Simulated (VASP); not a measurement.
Set up this calculation in VASP 6.6.1, as the native input.

- Task: single point
- Functional: PBE
- Potentials or basis: VASP PAW PBE potentials, release 64 (Zn, Pb_d, F)
- Cutoff: 520 eV
- k mesh: 12 × 12 × 8
- Occupations: gaussian, width 0.1 eV
- Spin: no spin polarisation
- Dipole correction: no
- Further INCAR settings: ALGO = Normal; EDIFF = 1e-06; NBANDS = 30

The structure of Zn2PbF lies in POSCAR:

```
Zn2PbF
1.0
    3.7052917876      0.0000000000      0.0000000000
    0.0000000000      3.7052917876      0.0000000000
    0.0000000000      0.0000000000      5.7617027646
Zn Pb F
2 1 1
Direct
    0.5000000000      0.5000000000      0.0000000000
    0.0000000000      0.0000000000      0.0000000000
    0.5000000000      0.5000000000      0.5000000000
    0.0000000000      0.0000000000      0.5000000000
```

The cell was generated, and may not be a known phase.

One way to write it, as run:

INCAR

```
PREC = Accurate
ENCUT = 520
EDIFF = 1E-6
ISMEAR = 0
SIGMA = 0.1
LREAL = F
LASPH = T
NELM = 100
ALGO = Normal
ISIF = 2
LWAVE = F
LCHARG = T
GGA = PE
LELF = T
LVHAR = T
NBANDS = 30
```

KPOINTS

```
regular mesh
0
Gamma
  12 12 8
```

Potentials or basis: VASP PAW PBE potentials, release 64 (Zn, Pb_d, F).

Command:

```bash
$ cat potpaw_PBE.64/Zn/POTCAR potpaw_PBE.64/Pb_d/POTCAR potpaw_PBE.64/F/POTCAR > POTCAR
$ mpirun -np 1 vasp_std > vasp.out
```

Results of the run:

| Property | Result |
| --- | --- |
| Pressure | 0.0 GPa |
| Band gap on the k mesh | zero (an odd number of electrons rules out a gap without spin polarisation) |

Caveat: spin-orbit coupling is left out, which moves the levels of the heavy elements.

Run time: 2.8 min on 1 thread of Intel Xeon 8481C, on a shared host, peak memory 0.42 GiB.
